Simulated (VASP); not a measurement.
# NiF4 (Im-3m) in VASP: single point with PBE

Aim: the single point of NiF4 with PBE.

Program: VASP 6.6.1. These are calculated values, not measurements. Logs are shortened: lines on timing, memory, paths and dates and some standing lists are left out, and cuts for length are marked.

### 1 The cell of the first run

It takes space group Im-3m (No. 229, cubic). Conventional cell: a = 4.793 Å, b = 4.793 Å, c = 4.793 Å, α = 90.00°, β = 90.00°, γ = 90.00°. Within 2.7 Å of Ni (site symmetry m-3m) lie 8 F at 2.08 Å. Within 2.7 Å of F (site symmetry -3m) lie 2 Ni at 2.08 Å and 6 F at 2.40 Å.

The cell was generated, and may not be a known phase.

### 2 Single point, PBE, collinear spin, ferromagnetic start

INCAR

```
PREC = Accurate
ENCUT = 600
EDIFF = 1E-6
ISMEAR = 0
SIGMA = 0.15
LREAL = F
LASPH = T
NELM = 200
ALGO = Normal
ISIF = 2
LWAVE = F
LCHARG = F
ISPIN = 2
MAGMOM = 2 0 0 0 0
LORBIT = 11
LMAXMIX = 4
GGA = PE
NBANDS = 31
GGA_COMPAT = F
```

KPOINTS

```
regular mesh
0
Gamma
  4 4 4
```

POSCAR

```
NiF4
1.0
   -2.3966906204      2.3966906204      2.3966906204
    2.3966906204     -2.3966906204      2.3966906204
    2.3966906204      2.3966906204     -2.3966906204
Ni F
1 4
Direct
    0.0000000000      0.0000000000      0.0000000000
    0.0000000000      0.0000000000      0.5000000000
    0.5000000000      0.0000000000      0.0000000000
    0.5000000000      0.5000000000      0.5000000000
    0.0000000000      0.5000000000      0.0000000000
```

Potentials or basis: VASP PAW PBE potentials, release 64 (Ni, F).

On the command line:

```
$ cat potpaw_PBE.64/Ni/POTCAR potpaw_PBE.64/F/POTCAR > POTCAR
$ mpirun -np 1 vasp_std > vasp.out
```

OUTCAR:

```text
PREC = Accurate
   ENCUT = 600
   EDIFF = 1E-6
   ISMEAR = 0
   LREAL = F
   LASPH = T
   NELM = 200
   ISIF = 2
   ISPIN = 2
   LORBIT = 11
   GGA = PE

 ion  position               nearest neighbor table
   1  0.000  0.000  0.000-   2 2.08   3 2.08   4 2.08   5 2.08   2 2.08   5 2.08   3 2.08   4 2.08

   2  0.000  0.000  0.500-   1 2.08   1 2.08
   3  0.500  0.000  0.000-   1 2.08   1 2.08
   4  0.500  0.500  0.500-   1 2.08   1 2.08
   5  0.000  0.500  0.000-   1 2.08   1 2.08

  LATTYP: Found a body centered cubic cell.
 ALAT       =     4.7933812408

  Lattice vectors:

 A1 = (  -2.3966906204,   2.3966906204,   2.3966906204)
 A2 = (   2.3966906204,  -2.3966906204,   2.3966906204)
 A3 = (   2.3966906204,   2.3966906204,  -2.3966906204)

Analysis of symmetry for initial positions (statically):
=====================================================================
 Subroutine PRICEL returns:
 Original cell was already a primitive cell.

 Routine SETGRP: Setting up the symmetry group for a
 body centered cubic supercell.

 Subroutine GETGRP returns: Found 48 space group operations
 (whereof 48 operations were pure point group operations)
 out of a pool of 48 trial point group operations.

The static configuration has the point symmetry O_h .

Analysis of symmetry for dynamics (positions and initial velocities):
=====================================================================
 Subroutine PRICEL returns:
 Original cell was already a primitive cell.

 Routine SETGRP: Setting up the symmetry group for a
 body centered cubic supercell.

 Subroutine GETGRP returns: Found 48 space group operations
 (whereof 48 operations were pure point group operations)
 out of a pool of 48 trial point group operations.

The dynamic configuration has the point symmetry O_h .

Analysis of structural, dynamic, and magnetic symmetry:
=====================================================================
 Subroutine PRICEL returns:
 Original cell was already a primitive cell.

 Routine SETGRP: Setting up the symmetry group for a
 body centered cubic supercell.

 Subroutine GETGRP returns: Found 48 space group operations
 (whereof 48 operations were pure point group operations)
 out of a pool of 48 trial point group operations.

The overall configuration has the point symmetry O_h .

 Subroutine INISYM returns: Found 48 space group operations
 (whereof 48 operations are pure point group operations),
 and found     1 'primitive' translations

----------------------------------------------------------------------------------------

                                     Primitive cell

  volume of cell :      55.0676

  direct lattice vectors                    reciprocal lattice vectors
    -2.396690620  2.396690620  2.396690620     0.000000000  0.208621003  0.208621003
     2.396690620 -2.396690620  2.396690620     0.208621003  0.000000000  0.208621003
     2.396690620  2.396690620 -2.396690620     0.208621003  0.208621003  0.000000000

  length of vectors
     4.151189925  4.151189925  4.151189925     0.295034651  0.295034651  0.295034651

  position of ions in fractional coordinates (direct lattice)
     0.000000000  0.000000000  0.000000000
     0.000000000  0.000000000  0.500000000
     0.500000000  0.000000000  0.000000000
     0.500000000  0.500000000  0.500000000
     0.000000000  0.500000000  0.000000000

  ion indices of the primitive-cell ions
   primitive index   ion index
                 1           1
                 2           2
                 3           3
                 4           4
                 5           5

----------------------------------------------------------------------------------------

 KPOINTS: regular mesh

Automatic generation of k-mesh.
 Grid dimensions read from file:
 generate k-points for:    4    4    4

 Generating k-lattice:

  Cartesian coordinates                     Fractional coordinates (reciprocal lattice)
     0.000000000  0.052155251  0.052155251     0.250000000  0.000000000  0.000000000
     0.052155251  0.000000000  0.052155251     0.000000000  0.250000000  0.000000000
     0.052155251  0.052155251  0.000000000     0.000000000  0.000000000  0.250000000

  Length of vectors
     0.073758663  0.073758663  0.073758663

  Shift w.r.t. Gamma in fractional coordinates (k-lattice)
     0.000000000  0.000000000  0.000000000

 Subroutine IBZKPT returns following result:
 ===========================================

 Found      8 irreducible k-points:

 Following reciprocal coordinates:
            Coordinates               Weight
  0.000000  0.000000  0.000000      1.000000
  0.250000  0.000000  0.000000     12.000000
  0.500000  0.000000  0.000000      6.000000
  0.250000  0.250000  0.000000     24.000000
  0.250000  0.250000  0.250000      2.000000
 -0.250000  0.250000  0.250000      6.000000
  0.500000  0.500000  0.250000     12.000000
  0.500000  0.500000  0.500000      1.000000
   k-points           NKPTS =      8   k-points in BZ     NKDIM =      8   number of bands    NBANDS=     31
   number of dos      NEDOS =    301   number of ions     NIONS =      5
   total plane-waves  NPLWV =  46656
   dimension x,y,z NGX =    36 NGY =   36 NGZ =   36
   dimension x,y,z NGXF=    72 NGYF=   72 NGZF=   72
   ions per type =               1   4
   NGX,Y,Z   is equivalent  to a cutoff of  14.42, 14.42, 14.42 a.u.
   NGXF,Y,Z  is equivalent  to a cutoff of  28.83, 28.83, 28.83 a.u.
 SYSTEM =  unknown system
   PREC   = accura    normal or accurate (medium, high low for compatibility)
   ISTART =      0    job   : 0-new  1-cont  2-samecut
   ICHARG =      2    charge: 1-file 2-atom 10-const
   ISPIN  =      2    spin polarized calculation?
   LNONCOLLINEAR =      F non collinear calculations
   LSORBIT =      F    spin-orbit coupling
   LASPH  =      T    aspherical Exc in radial PAW
   ENCUT  =  600.0 eV  44.10 Ry    6.64 a.u.   8.29  8.29  8.29*2*pi/ulx,y,z
   NELM   =    200;   NELMIN=  2; NELMDL= -5     # of ELM steps
   EDIFF  = 0.1E-05   stopping-criterion for ELM
   LREAL  =      F    real-space projection
   EDIFFG = 0.1E-04   stopping-criterion for IOM
   NSW    =      0    number of steps for IOM
   IBRION =     -1    ionic relax: 0-MD 1-quasi-New 2-CG
   NFREE  =      0    steps in history (QN), initial steepest desc. (CG)
   ISIF   =      2    stress and relaxation
   ISYM   =      2    0-nonsym 1-usesym 2-fastsym
   POTIM  = 0.5000    time-step for ionic-motion
   TEBEG  =    0.0;   TEEND  =   0.0 temperature during run
   PSTRESS=    0.0 pullay stress
   NELECT =      38.0000    total number of electrons
   NUPDOWN=      -1.0000    fix difference up-down
   EMIN   =  10.00;   EMAX   =-10.00  energy-range for DOS
   EFERMI =   0.00;   METHOD = LEGACY
   ISMEAR =     0;   SIGMA  =   0.15  broadening in eV -4-tet -1-fermi 0-gaus
   EFERMI_NEDOS =   21; number of points for ismear=-14 and -15
   IALGO  =     38    algorithm
   IMIX   =      4    mixing-type and parameters
     AMIX     =   0.40;   BMIX     =  1.00
     AMIX_MAG =   1.60;   BMIX_MAG =  1.00
  volume/ion in A,a.u.               =      11.01        74.32
  Fermi-wavevector in a.u.,A,eV,Ry     =   1.446674  2.733818 28.475172  2.092866
  Thomas-Fermi vector in A             =   2.564716
   LORBIT       =     11    0 simple, 1 ext, 2 COOP (PROOUT), +10 PAW based schemes
   GGA     = PE    functional components
   LHFCALC =     F    Hartree Fock is set to
   AEXX    =    0.0000 exact exchange contribution
   IVDW    =     0    specifies the selected vdW correction
   LEPSILON=     F    determine dielectric tensor
   LRPA    =     F    only Hartree local field effects (RPA)
 spin polarized calculation
 Gauss-broadening in eV      SIGMA  =   0.15
  energy-cutoff  :      600.00
  volume of cell :       55.07
 maximum number of plane-waves:      1878
 NGX is ok and might be reduce to    36

 number of electron      38.0000027 magnetization       3.9517283

 Free energy of the ion-electron system (eV)
  ---------------------------------------------------
  ext. energy  EPLUGINS =         0.00000000
  ---------------------------------------------------
  free energy    TOTEN  =       -16.66878663 eV

  energy without entropy =      -16.61195347  energy(sigma->0) =      -16.64037005

 E-fermi :  -0.7350     XC(G=0): -10.1527

 val. band max:       -0.7710361711   @ k =   0.2500   0.2500   0.0000
 cond. band min:      -0.6856450020   @ k =   0.5000   0.0000   0.0000
 fundamental gap:      0.0853911691
 Fermi energy:        -0.7349940824

 spin component 1

 k-point     1 :       0.0000    0.0000    0.0000
  band No.  band energies     occupation
      1     -23.0505      1.00000
      2     -21.6142      1.00000
      3     -21.6142      1.00000
      4     -21.6142      1.00000
      5      -5.3870      1.00000
      6      -5.3870      1.00000
[... 261 lines left out ...]
     30      18.3037      0.00000
     31      21.9452      0.00000
 Fermi energy:        -0.7349940824

 spin component 2

 k-point     1 :       0.0000    0.0000    0.0000
  band No.  band energies     occupation
      1     -22.2446      1.00000
      2     -20.7273      1.00000
      3     -20.7273      1.00000
      4     -20.7272      1.00000
      5      -4.6516      1.00000
      6      -4.6516      1.00000
[... 261 lines left out ...]
     30      18.4459      0.00000
     31      22.1719      0.00000

------------------------ aborting loop because EDIFF is reached ----------------------------------------

  FORCE on cell =-STRESS in cart. coord.  units (eV):
  Direction    XX          YY          ZZ          XY          YZ          ZX
  --------------------------------------------------------------------------------------
  -------------------------------------------------------------------------------------
  Total        0.0014864      0.0014864      0.0014864      0.0000000      0.0000000     -0.0000000
  in kB        0.0432475      0.0432475      0.0432475      0.0000000      0.0000000     -0.0000000
  external PRESSURE =       0.0432475 kB  Pullay stress =       0.0000000 kB

 VOLUME and BASIS-vectors are now :
 -----------------------------------------------------------------------------
  energy-cutoff  :      600.00
  volume of cell :       55.07
      direct lattice vectors                 reciprocal lattice vectors
    -2.396690620  2.396690620  2.396690620     0.000000000  0.208621003  0.208621003
     2.396690620 -2.396690620  2.396690620     0.208621003  0.000000000  0.208621003
     2.396690620  2.396690620 -2.396690620     0.208621003  0.208621003  0.000000000

 POSITION                                       TOTAL-FORCE (eV/Angst)
 -----------------------------------------------------------------------------------
      0.00000      0.00000      0.00000        -0.000000      0.000000     -0.000000
      1.19835      1.19835     -1.19835        -0.000000      0.000000      0.000000
     -1.19835      1.19835      1.19835         0.000000     -0.000000      0.000000
      1.19835      1.19835      1.19835         0.000000     -0.000000      0.000000
      1.19835     -1.19835      1.19835        -0.000000     -0.000000     -0.000000
 -----------------------------------------------------------------------------------
    total drift:                               -0.000000     -0.000000      0.000000

  FREE ENERGIE OF THE ION-ELECTRON SYSTEM (eV)
  ---------------------------------------------------
  free  energy   TOTEN  =       -16.6687866283 eV

  energy  without entropy=      -16.6119534686  energy(sigma->0) =      -16.64037005

 total charge

# of ion       s       p       d       tot
------------------------------------------
    1        0.275   0.354   7.888   8.517
    2        1.748   4.219   0.000   5.966
    3        1.748   4.219   0.000   5.966
    4        1.748   4.219   0.000   5.966
    5        1.748   4.219   0.000   5.966
--------------------------------------------------
tot          7.265  17.229   7.888  32.382

 magnetization (x)

# of ion       s       p       d       tot
------------------------------------------
    1        0.003   0.006   1.991   2.000
    2        0.005   0.448   0.000   0.452
    3        0.005   0.448   0.000   0.452
    4        0.005   0.448   0.000   0.452
    5        0.005   0.448   0.000   0.452
--------------------------------------------------
tot          0.022   1.796   1.991   3.809
```

Run time: 74 s. Hardware: 1 thread of Intel Xeon 8481C, shared host; peak memory 0.25 GiB.

Results:

| Quantity | Value |
| --- | --- |
| Free energy | -16.6688 eV |
| Pressure | 0.0 GPa |
| Net moment | 3.95 μB per cell |
| Site moments | Ni +2.00; F +0.45 μB |
| Valence electrons inside the program's atomic spheres | Ni 8.52; F 5.97 |

Levels at points of the mesh, in eV from the Fermi level:
Spin up:
```tsv
k point	band 19	band 20	band 21	band 22	band 23	band 24
(0.00, 0.00, 0.00)	-1.17	-0.31	-0.31	6.19	12.69	14.51
(0.50, 0.00, 0.00)	-0.93	-0.81	-0.17	9.51	11.91	14.34
(0.50, 0.50, 0.50)	-0.13	-0.13	-0.13	11.87	13.12	13.12
```
Spin down:
| k point | band 15 | band 16 | band 17 | band 18 | band 19 | band 20 |
| --- | --- | --- | --- | --- | --- | --- |
| (0.00, 0.00, 0.00) | -0.29 | -0.29 | -0.18 | -0.18 | -0.18 | 0.62 |
| (0.50, 0.00, 0.00) | -0.59 | -0.27 | 0.05 | 0.09 | 0.11 | 0.46 |
| (0.50, 0.50, 0.50) | -0.48 | 0.33 | 0.33 | 0.33 | 1.95 | 1.95 |

Caveat: the k points lie up to 0.46 Å⁻¹ apart; a cell with one magnetic atom can't hold antiferromagnetic order, which such compounds often take; semilocal functionals often make such compounds metallic where correlation or magnetic order opens a gap, which also shifts bond lengths.
